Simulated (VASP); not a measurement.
## SnSe2: single point with LDA

SnSe2:

```
CELL_PARAMETERS angstrom
3.81100 0.00000 0.00000
-1.90550 3.67172 0.00000
0.00000 0.00000 6.13700
ATOMIC_POSITIONS crystal
Sn 0.00000 0.00000 0.00000
Se 0.33333 0.66667 0.25000
Se 0.66667 0.33333 0.75000
```

This cell differs from its parent crystal: strain +0.1125 x Voigt [0, 1, 0, 0, 0, 0].

```yaml
Program: VASP 6.6.1
Task: single point
Functional: LDA
Potentials_or_basis: VASP PAW LDA potentials, release 64 (Sn_d, Se)
Cutoff: 520 eV
k_mesh: 9 × 9 × 6
Occupations: gaussian, width 0.05 eV
Spin: no spin polarisation
```

The pressure is -5.1 GPa, the largest force is 0.165 eV/Å and the band gap on the k mesh is 0.04 eV.

Forces in eV/Å, atoms in the order of the input:
```
Sn   0.000  0.000  0.000
Se   0.000  0.065 -0.152
Se   0.000 -0.065  0.152
```

Stress tensor (GPa, compression positive):
```
-3.11  0.00  0.00
 0.00 -9.29  0.58
 0.00  0.58 -2.85
```

Levels at points of the mesh, in eV from the valence-band top:
| k point | band 9 | band 10 | band 11 | band 12 | band 13 | band 14 | band 15 | band 16 | band 17 | band 18 |
| --- | --- | --- | --- | --- | --- | --- | --- | --- | --- | --- |
| (0.00, 0.00, 0.00) | -1.34 | -1.14 | -0.85 | -0.55 | 0.00 | 0.04 | 1.88 | 3.83 | 4.38 | 7.57 |
| (0.00, 0.00, 0.50) | -2.12 | -1.15 | -0.95 | -0.93 | -0.38 | 1.45 | 1.77 | 3.53 | 4.09 | 7.14 |

Wall time 2.2 min on 1 thread of Intel(R) Xeon(R) Platinum 8488C (Sapphire Rapids), on a shared host, peak memory 0.33 GiB.

Caveat: the cell differs from its parent crystal (strain +0.1125 x Voigt [0, 1, 0, 0, 0, 0]); the stress differs along the axes, from -9 to -3 GPa; semilocal functionals underestimate gaps, and a narrow one can read as zero; spin-orbit coupling is left out, which moves the levels of the heavy elements. A k mesh can miss the band edges.
